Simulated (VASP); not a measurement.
A run of VASP 6.6.1 is set up as follows.

File INCAR:

```
ALGO = Normal ; EDIFF = 1E-6
ENCUT = 500 ; GGA = PE
GGA_COMPAT = False ; ISIF = 2
ISMEAR = 0 ; LASPH = True
LCHARG = False ; LREAL = False
LWAVE = False ; NBANDS = 26
NELM = 120 ; PREC = Accurate
SIGMA = 0.1
```

KPOINTS

```
k-points
0
Gamma
  4 4 4
```

The input POSCAR:

```
Ir3Pt
1.0
    0.0000000000      3.2852845000      3.2852845000
    3.2852845000      0.0000000000      3.2852845000
    3.2852845000      3.2852845000      0.0000000000
Ir Pt
3 1
Direct
    0.2500000000      0.2500000000      0.2500000000
    0.0000000000      0.0000000000      0.0000000000
    0.7500000000      0.7500000000      0.7500000000
    0.5000000000      0.5000000000      0.5000000000
```

Potentials or basis: VASP PAW PBE potentials, release 64 (Ir, Pt).

The run is started by

```bash
$ cat potpaw_PBE.64/Ir/POTCAR potpaw_PBE.64/Pt/POTCAR > POTCAR
$ mpirun -np 1 vasp_std > vasp.out
```

Task: What does it give for the band gap on the k mesh?

Result: Zero (an odd number of electrons rules out a gap without spin polarisation).

Task: Predict the pressure.

Result: -29.1 GPa.

Caveat: the k points lie up to 0.41 Å⁻¹ apart, too coarse for converged energies and pressures of a metal; spin-orbit coupling is left out, which moves the levels of the heavy elements.

Timing: the PBE single point behind this (4 atoms in its input) took 24 s on one MPI rank of Intel Xeon 8481C. The host was shared with other jobs.
